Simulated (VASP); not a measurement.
# HPt8 in VASP: further runs, part 2 of 2

VASP 6.6.1. Earlier steps stand in the parts before.

## Step 3: Single point, PBE+D3(BJ)

Contents of INCAR:

```
  PREC = Accurate
  ENCUT = 520
  EDIFF = 1E-7
  ISMEAR = -1
  SIGMA = 0.15
  LREAL = Auto
  LASPH = True
  NELM = 100
  ALGO = Normal
  ISIF = 2
  LWAVE = False
  LCHARG = False
  GGA = PE
  IVDW = 12
  NBANDS = 96
```

Contents of KPOINTS:

```
regular mesh
0
Gamma
  3 3 1
```

Contents of POSCAR:

```
HPt8
1.0
    5.5437170000      0.0000000000      0.0000000000
    0.0000000000      5.5437170000      0.0000000000
    0.0000000000      0.0000000000     16.8800000000
Pt H
16 2
Direct
    0.2499947238      0.2499947238      0.0592417062
    0.7500022097      0.2499947238      0.0592417062
    0.2499947238      0.7500022097      0.0592417062
    0.7500022097      0.7500022097      0.0592417062
   -0.0086404122      0.0062773767      0.1754087678
    0.4982938343     -0.0062593383      0.1748933649
   -0.0013889598      0.4849814664      0.1759893365
    0.4932611098      0.4944155699      0.1784300948
    0.2560556392      0.2549913713      0.2861611374
    0.7662187662      0.2290160194      0.2896919431
    0.2497602241      0.7525095527      0.2923459716
    0.7485591346      0.7444283321      0.2883175355
    0.0014611135      0.0024532277      0.4013981043
    0.4975181814      0.0054476085      0.4046563981
   -0.0047441094      0.4965441057      0.4044372038
    0.4912047278      0.5029657899      0.4073874408
    1.0186847561      0.4657885675      0.6372808057
    0.9571195644      0.5740011620      0.6198874408
```

Potentials or basis: VASP PAW PBE potentials, release 64 (Pt, H).

The run is started by

```
$ cat potpaw_PBE.64/Pt/POTCAR potpaw_PBE.64/H/POTCAR > POTCAR
$ mpirun -np 1 vasp_std > vasp.out
```

It took 5.3 min on 1 thread of Intel Xeon 6975P-C (Granite Rapids), shared host; peak memory 0.58 GiB.

It converged, with:

```
Free energy                : -107.1853 eV
Largest force              : 2.324 eV/Å
Band gap on the k mesh     : zero (bands 81 and 82 overlap by 0.58 eV)
Dispersion energy per atom : -0.496 eV
```

Forces in eV/Å, atoms in the order of the input:
```
Pt   0.089 -0.048  0.113
Pt  -0.253  0.072  0.004
Pt  -0.164 -0.074  0.361
Pt  -0.012 -0.230  0.389
Pt   0.940 -1.587 -0.867
Pt  -0.231  0.075 -0.362
Pt  -0.232  1.602 -0.601
Pt   0.770  0.291 -1.075
Pt   0.201 -0.579  1.337
Pt  -1.617  1.613  0.430
Pt  -0.127 -0.152 -0.454
Pt   0.039 -0.614  0.573
Pt   0.130 -0.287  0.747
Pt   0.140 -0.011 -0.043
Pt  -0.044  0.111 -0.047
Pt   0.372 -0.181 -0.465
H    0.016 -0.026  0.000
H   -0.016  0.026 -0.040
```

Levels at points of the mesh, in eV from the Fermi level:
```csv
k point,band 77,band 78,band 79,band 80,band 81,band 82,band 83,band 84,band 85,band 86
"(0.00, 0.00, 0.00)",-0.01,0.15,0.25,0.27,0.30,0.36,0.43,1.05,1.11,1.14
```

Caveat: the k points lie up to 0.38 Å⁻¹ apart, too coarse for converged energies and pressures of a metal; there is no dipole correction, which matters where the two faces differ; spin-orbit coupling is left out, which moves the levels of the heavy elements.

## Step 4: Single point, PBE+D3(BJ)

Contents of INCAR:

```
SYSTEM = HPt8
PREC = Accurate
ENCUT = 520
EDIFF = 1E-6
ISMEAR = -1
SIGMA = 0.15
LREAL = Auto
LASPH = .TRUE.
NELM = 60
ALGO = Normal
ISIF = 2
LWAVE = .FALSE.
LCHARG = .TRUE.
GGA = PE
IVDW = 12
LELF = .TRUE.
LVHAR = .TRUE.
NBANDS = 96
```

Contents of KPOINTS:

```
regular mesh
0
G
  3 3 1
  0 0 0
```

Contents of POSCAR:

```
HPt8
1.0
    5.5437170000      0.0000000000      0.0000000000
    0.0000000000      5.5437170000      0.0000000000
    0.0000000000      0.0000000000     16.8800000000
Pt H
16 2
Direct
    0.2499947238      0.2499947238      0.0592417062
    0.7500022097      0.2499947238      0.0592417062
    0.2499947238      0.7500022097      0.0592417062
    0.7500022097      0.7500022097      0.0592417062
   -0.0127892531      0.0050507629      0.1753258294
    0.4956602222     -0.0121759462      0.1750651659
   -0.0037159184      0.4773692452      0.1769253555
    0.4902847674      0.4901765368      0.1809893365
    0.2630365150      0.2570297149      0.2844609005
    0.7750034859      0.2155954209      0.2900414692
    0.2491469171      0.7540608584      0.2940284360
    0.7474587898      0.7359683043      0.2875473934
    0.0037159184      0.0032469190      0.3991706161
    0.4959668757      0.0105705252      0.4043779621
   -0.0094521419      0.4934234558      0.4039810427
    0.4843501210      0.5049680566      0.4092831754
    1.1831051260      0.6081118499      0.6835011848
    1.2059959049      0.7087663385      0.6546741706
```

Potentials or basis: VASP PAW PBE potentials, release 64 (Pt, H).

The run is started by

```
$ cat potpaw_PBE.64/Pt/POTCAR potpaw_PBE.64/H/POTCAR > POTCAR
$ mpirun -np 1 vasp_std > vasp.out
```

OUTCAR:

```text
SYSTEM = HPt8
   PREC = Accurate
   ENCUT = 520
   EDIFF = 1E-6
   ISMEAR = -1
   LREAL = Auto
   LASPH = .TRUE.
   NELM = 60
   ISIF = 2
   GGA = PE
   IVDW = 12
 IVDW          = 12

 ion  position               nearest neighbor table
   1  0.250  0.250  0.059-   7 2.74   3 2.77   2 2.77   3 2.77   2 2.77   8 2.79   6 2.79   5 2.79

   2  0.750  0.250  0.059-   7 2.72   5 2.72   1 2.77   4 2.77   4 2.77   1 2.77   6 2.81   8 2.84

   3  0.250  0.750  0.059-   6 2.72   4 2.77   1 2.77   4 2.77   1 2.77   5 2.82   8 2.84   7 2.87
[... 23 lines left out ...]
  15  0.991  0.493  0.404-  13 2.72  12 2.74  10 2.74  16 2.74  11 2.75  16 2.81  13 2.83   9 2.84
[... 700 lines left out ...]
  Total      -7.49559    -6.68062     4.90346    -0.15397    -0.58343    -0.09530
  in kB     -23.14951   -20.63254    15.14393    -0.47554    -1.80189    -0.29434
  external pressure =       -9.55 kB  Pullay stress =        0.00 kB

 VOLUME and BASIS-vectors are now :
 -----------------------------------------------------------------------------
  energy-cutoff  :      520.00
  volume of cell :      518.77
      direct lattice vectors                 reciprocal lattice vectors
     5.543717000  0.000000000  0.000000000     0.180384388  0.000000000  0.000000000
     0.000000000  5.543717000  0.000000000     0.000000000  0.180384388  0.000000000
     0.000000000  0.000000000 16.880000000     0.000000000  0.000000000  0.059241706

 POSITION                                       TOTAL-FORCE (eV/Angst)
 -----------------------------------------------------------------------------------
      1.38590      1.38590      1.00000         0.123067     -0.045663      0.192317
      4.15780      1.38590      1.00000        -0.385955      0.078473     -0.007312
      1.38590      4.15780      1.00000        -0.222065     -0.173502      0.411373
      4.15780      4.15780      1.00000        -0.050635     -0.359419      0.462067
      5.47282      0.02800      2.95950         1.358578     -2.121066     -1.197791
      2.74780      5.47622      2.95510        -0.165607      0.202504     -0.450671
[... 10 lines left out ...]
      1.01508      3.37120     11.53750         0.003224      0.015644     -0.019823
      1.14198      3.92920     11.05090        -0.002594     -0.015264     -0.005075
 -----------------------------------------------------------------------------------
    total drift:                               -0.002978     -0.007149     -0.010241

  FREE ENERGIE OF THE ION-ELECTRON SYSTEM (eV)
  ---------------------------------------------------
  free  energy   TOTEN  =      -106.5879284325 eV

  energy  without entropy=     -104.8285360157  energy(sigma->0) =     -105.70823222
```

stdout:

```text
POSCAR found type information on POSCAR PtH
 POSCAR found :  2 types and      18 ions
 scaLAPACK will be used
 LDA part: xc-table for (Slater+PW92), standard interpolation
 POSCAR, INCAR and KPOINTS ok, starting setup
 FFT: planning ... GRIDC
 FFT: planning ... GRID_SOFT
 FFT: planning ... GRID
 WAVECAR not read
 entering main loop
```

Run time: 5.2 min. Hardware: 1 thread of Intel Xeon 6975P-C (Granite Rapids), shared host; peak memory 0.59 GiB.

What came out:

- Free energy: -106.5879 eV
- Largest force: 3.348 eV/Å
- Band gap on the k mesh: zero (bands 81 and 82 overlap by 0.54 eV)
- Dispersion energy per atom: -0.496 eV

Forces on the atoms (eV/Å):
```
Pt   0.123 -0.046  0.192
Pt  -0.386  0.078 -0.007
Pt  -0.222 -0.174  0.411
Pt  -0.051 -0.359  0.462
Pt   1.359 -2.121 -1.198
Pt  -0.166  0.203 -0.451
Pt  -0.194  2.114 -0.859
Pt   1.172  0.571 -1.960
Pt  -0.197 -1.011  2.106
Pt  -2.359  2.359  0.282
Pt  -0.091 -0.390 -0.801
Pt   0.039 -0.546  0.877
Pt   0.212 -0.553  1.493
Pt   0.280 -0.114  0.043
Pt  -0.019  0.160 -0.003
Pt   0.498 -0.171 -0.564
H    0.003  0.016 -0.020
H   -0.003 -0.015 -0.005
```

Caveat: the k points lie up to 0.38 Å⁻¹ apart, too coarse for converged energies and pressures of a metal; there is no dipole correction, which matters where the two faces differ; spin-orbit coupling is left out, which moves the levels of the heavy elements.

## Step 5: The runs side by side

| cell | gap on the mesh (eV) | largest force (eV/Å) |
| --- | --- | --- |
| as given, atomic positions A | none | 0.02 |
| as given, atomic positions B | none | 2.32 |
| as given, atomic positions C | none | 3.35 |

Alike in all rows: task single point; level PBE+D3(BJ); potentials or basis VASP PAW PBE potentials, release 64 (Pt, H); no spin polarisation; k mesh 3 × 3 × 1; cutoff (eV) 520; smearing fermi-dirac 0.15 eV.

Caveats: all runs use coarse meshes; there is no dipole correction, which matters where the two faces differ; spin-orbit coupling is left out, which moves the levels of the heavy elements.

Absolute energies hang on the potentials; compare differences alone.
